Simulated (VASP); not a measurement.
Here is a VASP 6.6.1 calculation.

File INCAR:

```
SYSTEM = MgO
ALGO = Normal
EDIFF = 1E-6
ENCUT = 600
GGA = CA
GGA_COMPAT = .FALSE.
ISIF = 2
ISMEAR = -1
LASPH = .TRUE.
LCHARG = .FALSE.
LREAL = .FALSE.
LWAVE = .FALSE.
NBANDS = 11
NELM = 120
PREC = Accurate
SIGMA = 0.02
```

KPOINTS

```
k-points
0
G
  13 13 13
  0 0 0
```

File POSCAR:

```
MgO
1.0
    0.0000000000      2.0796191498      2.0796191498
    2.0796191498      0.0000000000      2.0796191498
    2.0796191498      2.0796191498      0.0000000000
Mg O
1 1
Direct
    0.0000000000      0.0000000000      0.0000000000
    0.5000000000      0.5000000000      0.5000000000
```

Potentials or basis: VASP PAW LDA potentials, release 64 (Mg, O).

The run is started by

```console
$ cat potpaw_LDA.64/Mg/POTCAR potpaw_LDA.64/O/POTCAR > POTCAR
$ mpirun -np 1 vasp_std > vasp.out
```

Question: Predict the pressure.

Answer: -2.0 GPa.

Question: Estimate the band gap on the k mesh.

Answer: 5.04 eV.

Caveat: an odd mesh through Γ misses points on the zone boundary, where band edges can lie.

Run time: a run of the LDA single point behind this (2 atoms in its input) took 9.4 s (wall time) on one MPI rank of Intel Xeon 8481C. The host was shared with other jobs.
